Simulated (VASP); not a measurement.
A run of VASP 6.6.1 is set up as follows.

File INCAR:

```
PREC     = Accurate       # precision mode
ENCUT    = 520            # plane-wave cutoff, eV
EDIFF    = 1E-6           # SCF threshold, eV
ISMEAR   = 0              # smearing method
SIGMA    = 0.05           # smearing width, eV
LREAL    = Auto         
LASPH    = T              # aspherical terms in the spheres
NELM     = 150            # most SCF steps
ALGO     = Normal         # electronic algorithm
ISIF     = 2              # what is computed and relaxed
LWAVE    = F              # write WAVECAR
LCHARG   = F              # write CHGCAR
LMAXMIX  = 4              # l up to which the mixer works
LDAU     = T              # DFT+U
LDAUTYPE = 2            
LDAUL    = 2 -1 -1        # shell
LDAUU    = 4 0 0          # U, eV
LDAUJ    = 0 0 0        
LDAUPRINT= 1            
GGA      = PS             # functional
NBANDS   = 84             # bands
```

Contents of KPOINTS:

```
Automatic mesh
0
Gamma
  3 3 3
```

The input POSCAR:

```
Ga7FeAs8
1.0
    0.0000000000      5.6537000000      5.6537000000
    5.6537000000      0.0000000000      5.6537000000
    5.6537000000      5.6537000000      0.0000000000
Fe Ga As
1 7 8
Direct
    0.0000000000      1.0000000000      0.0000000000
    0.0006835677      0.0006835677      0.4993164323
    0.0006835677      0.4993164323      0.0006835677
    0.0006835677      0.4993164323      0.4993164323
    0.4993164323      0.0006835677      0.0006835677
    0.4993164323      0.0006835677      0.4993164323
    0.4993164323      0.4993164323      0.0006835677
    0.5000000000      0.5000000000      0.5000000000
    0.1242158626      0.1242158626      0.1242158626
    0.1242158626      0.1242158626      0.6273524122
    0.1242158626      0.6273524122      0.1242158626
    0.1246499955      0.6251166682      0.6251166682
    0.6273524122      0.1242158626      0.1242158626
    0.6251166682      0.1246499955      0.6251166682
    0.6251166682      0.6251166682      0.1246499955
    0.6251166682      0.6251166682      0.6251166682
```

Potentials or basis: VASP PAW PBE potentials, release 64 (Fe, Ga_d, As).

Run with:

```console
$ cat potpaw_PBE.64/Fe/POTCAR potpaw_PBE.64/Ga_d/POTCAR potpaw_PBE.64/As/POTCAR > POTCAR
$ mpirun -np 1 vasp_std > vasp.out
```

Q: Estimate the pressure.

A: -1.4 GPa.

Q: What does it give for the largest force?

A: 1.152 eV/Å.

Forces on the atoms (eV/Å):
```
Fe   0.000  0.000  0.000
Ga   0.000  0.000 -0.150
Ga   0.000 -0.150  0.000
Ga   0.150  0.000  0.000
Ga  -0.150  0.000  0.000
Ga   0.000  0.150  0.000
Ga   0.000  0.000  0.150
Ga   0.000  0.000  0.000
As  -0.665 -0.665 -0.665
As   0.665  0.665 -0.665
As   0.665 -0.665  0.665
As  -0.007  0.007  0.007
As  -0.665  0.665  0.665
As   0.007 -0.007  0.007
As   0.007  0.007 -0.007
As  -0.007 -0.007 -0.007
```

Caveat: the PAW data sets were made with another functional, which shifts forces and pressure a little; an odd number of electrons without spin polarisation forces a metal; a magnetic or distorted state may lie lower; the run has no spin polarisation; U without spin polarisation on a metal has little footing; the U is typed as a test and isn't derived for this compound. Spin polarisation is off, so any magnetic state and its effect on volume and gap are missing.

The PBEsol+U single point behind this (16 atoms in its input) took 5 min of wall time on one MPI rank of Intel Xeon Platinum 8488C (Sapphire Rapids). The host was shared with other jobs, which can slow a run.
